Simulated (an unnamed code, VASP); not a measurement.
## TiHgO3 in VASP and in the unnamed code

The input INCAR:

```
PREC = Accurate
ENCUT = 600
EDIFF = 1E-6
ISMEAR = 0
SIGMA = 0.05
LREAL = False
LASPH = True
NELM = 120
ALGO = Normal
ISIF = 2
LWAVE = False
LCHARG = True
GGA = PS
LELF = True
LVHAR = True
NBANDS = 29
GGA_COMPAT = False
```

KPOINTS

```
regular mesh
0
Gamma
  4 4 4
```

File POSCAR:

```
TiHgO3
1.0
    3.8124321909      0.0000000000      0.0000000000
    0.0000000000      3.8124321909      0.0000000000
    0.0000000000      0.0000000000      3.8124321909
Hg Ti O
1 1 3
Direct
    0.0000000000      0.0000000000      0.0000000000
    0.5000000000      0.5000000000      0.5000000000
    0.5000000000      0.5000000000      0.0000000000
    0.5000000000      0.0000000000      0.5000000000
    0.0000000000      0.5000000000      0.5000000000
```

Input for the unnamed code:

```yaml
crystal:
  lattice:
    - [3.8124321909, 0.0, 0.0]
    - [0.0, 3.8124321909, 0.0]
    - [0.0, 0.0, 3.8124321909]
  atoms:
    - { symbol: Hg, position: [0.0, 0.0, 0.0] }
    - { symbol: Ti, position: [0.5, 0.5, 0.5] }
    - { symbol: O, position: [0.5, 0.5, 0.0] }
    - { symbol: O, position: [0.5, 0.0, 0.5] }
    - { symbol: O, position: [0.0, 0.5, 0.5] }
basis:
  ecutwfc: 420
kpoints:
  mp_grid: { grid: [4, 4, 4] }
hamiltonian:
  xc: pbesol
scf:
  occupations: { method: gaussian, width: 0.05 }
output:
  forces: true
  stress: true
  eigenvalues: true
```

Alike in both runs: task single point; functional PBEsol; k mesh 4 × 4 × 4; occupations gaussian, width 0.05 eV; no spin polarisation.

|  | VASP | unnamed code |
| --- | --- | --- |
| version | VASP 6.6.1 | unnamed code |
| potentials or method | VASP PAW PBE potentials, release 64 (Hg, Ti_sv, O) | scalar-relativistic, plane waves, PAW |
| plane-wave cutoff (eV) | 600 | 420 |
| valence electrons in the cell | 42 | 50 |

|  | VASP | unnamed code | unnamed code less VASP |
| --- | --- | --- | --- |
| gap on the k mesh at the Fermi level (eV) | none | none | - |
| pressure (GPa) | 9.1 | 8.3 | -0.73 |

VASP's potentials were made for PBE, not for PBEsol. A gap of «none» marks a metal or a gap that the smearing closes. VASP's potentials hold 42 valence electrons a cell and the unnamed code's 50, so a difference there can come from the potentials and not from the codes.

The k mesh is coarse, so the values compare programs but aren't converged. Spin-orbit coupling is off throughout.

Cost of the runs:

- unnamed code: 1 s of wall time on 1 thread of an Intel Xeon 6975P-C (Granite Rapids), started by `dft run input.yaml --threads 1 --pin off --max-ram 1228MiB --backend cpu --events-out ev --progress --plain --runs-dir out`.

Each time is that of a single run on a host shared with other jobs, which can slow it. A time includes anything else that the run computed. The unnamed code was a development build. These times show the scale of the cost.
